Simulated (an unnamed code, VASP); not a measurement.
# YCdC4N4: VASP beside the unnamed code

```
Y Cd C N
1.0
     6.66443    0.00000    0.00000
     0.00000    6.66443    0.00000
     0.00000    0.00000    6.66443
Y Cd C N
1 1 4 4
Direct
  0.00000 0.00000 0.00000
  0.50000 0.50000 0.50000
  0.20914 0.20914 0.20914
  0.20914 0.79086 0.79086
  0.79086 0.20914 0.79086
  0.79086 0.79086 0.20914
  0.31071 0.31071 0.31071
  0.31071 0.68929 0.68929
  0.68929 0.31071 0.68929
  0.68929 0.68929 0.31071
```

Alike in both runs: functional PBE; k mesh 6 × 6 × 6; occupations gaussian, width 0.1 eV; no spin polarisation.

The unnamed code relaxed the structure, and its values are those at the end. VASP's run is a single point on that final structure, the one shown.

|  | VASP | unnamed code |
| --- | --- | --- |
| version | VASP 6.6.1 | unnamed code |
| potentials or method | VASP PAW PBE potentials, release 64 (Y_sv, Cd, C, N) | scalar-relativistic, plane waves, PAW |
| plane-wave cutoff (eV) | 520 | 420 |
| valence electrons in the cell | 59 | 67 |

|  | VASP | unnamed code | unnamed code less VASP |
| --- | --- | --- | --- |
| gap on the k mesh at the Fermi level (eV) | none | none | - |
| pressure (GPa) | 0.4 | 0.0 | -0.35 |
| rms of the force components (eV/Å) | 0.181 | 0.002 | -0.1786 |

A gap of «none» marks a metal or a gap that the smearing closes. One of these differences is far larger than is usual between the two programs; its cause wasn't traced. VASP's potentials hold 59 valence electrons a cell and the unnamed code's 67, so a difference there can come from the potentials and not from the codes.

Noted on VASP's run: the standard files for N, O and F lose accuracy on very short bonds.

Run times:

|  | VASP | unnamed code |
| --- | --- | --- |
| wall time | not given | 93 s |
| run on | 1 core | 1 thread |
| processor | Intel Xeon 8259CL | Arm Neoverse V2 |
| launch command | `mpirun -np 1 vasp_std > vasp.out` | `dft run input.yaml --threads 1 --pin off --max-ram 2560MiB --backend cpu --events-out ev --progress --plain --runs-dir out` |

Each run was timed once on a host shared with other jobs, which can slow it. The unnamed code's time covers its whole relaxation, of 4 steps. The unnamed code was a development build. These times show the scale of the cost.
